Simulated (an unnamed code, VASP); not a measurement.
## MoS2: VASP beside the unnamed code

The input INCAR:

```
  ALGO = Normal
  EDIFF = 1E-6
  ENCUT = 500
  GGA = PE
  GGA_COMPAT = False
  ISIF = 2
  ISMEAR = 0
  IVDW = 12
  LASPH = True
  LCHARG = True
  LELF = True
  LREAL = False
  LVHAR = True
  LWAVE = False
  NBANDS = 20
  NELM = 120
  PREC = Accurate
  SIGMA = 0.15
```

Contents of KPOINTS:

```
k-points
0
Gamma
  18 18 18
```

POSCAR

```
MoS2
1.0
    1.5667288575      0.9045513276      5.9589013495
   -1.5667288575      0.9045513276      5.9589013495
    0.0000000000     -1.8091026552      5.9589013495
Mo S
1 2
Direct
    0.0000000000      0.0000000000      0.0000000000
    0.7563304588      0.7563304588      0.7563304588
    0.2436695412      0.2436695412      0.2436695412
```

Input for the unnamed code:

```yaml
crystal:
  lattice:
    - [1.5667288575, 0.9045513276, 5.9589013495]
    - [-1.5667288575, 0.9045513276, 5.9589013495]
    - [0.0, -1.8091026552, 5.9589013495]
  atoms:
    - { symbol: Mo, position: [0.0, 0.0, 0.0] }
    - { symbol: S, position: [0.7563304588, 0.7563304588, 0.7563304588] }
    - { symbol: S, position: [0.2436695412, 0.2436695412, 0.2436695412] }
basis:
  ecutwfc: 420
  ecutrho_ratio: 12
kpoints:
  mp_grid: { grid: [18, 18, 18] }
hamiltonian:
  xc: pbe
  dispersion: d3bj
scf:
  occupations: { method: gaussian, width: 0.15 }
  mixing: { algorithm: anderson, beta: 0.9, ndim: 8 }
  algorithm: direct_min
output:
  forces: true
  eigenvalues: true
  stress: true
```

Alike in both runs: task single point; functional PBE; dispersion D3(BJ); k mesh 18 × 18 × 18; occupations gaussian, width 0.15 eV; no spin polarisation.

|  | VASP | unnamed code |
| --- | --- | --- |
| version | VASP 6.6.1 | unnamed code |
| potentials or method | VASP PAW PBE potentials, release 64 (Mo_sv, S) | scalar-relativistic, plane waves, PAW |
| plane-wave cutoff (eV) | 500 | 420 |
| valence electrons in the cell | 26 | 26 |

|  | VASP | unnamed code | unnamed code less VASP |
| --- | --- | --- | --- |
| gap on the k mesh at the Fermi level (eV) | none | none | - |
| pressure (GPa) | -0.1 | 0.0 | +0.10 |
| rms of the force components (eV/Å) | 0.006 | 0.001 | -0.0055 |

Atom by atom the forces differ by 0.006 eV/Å (rms over components). A gap of «none» marks a metal or a gap that the smearing closes.

Cost of the runs:

- unnamed code: 27 s of wall time on 1 thread of an AMD EPYC 9R45 (Zen 5), started by `dft run input.yaml --threads 1 --pin off --max-ram 2560MiB --backend cpu --events-out ev --progress --plain --runs-dir out`.

Each run was timed once on a host shared with other jobs, which can slow it. A run may also have computed things that aren't shown. The unnamed code was a development build. These times show the scale of the cost.
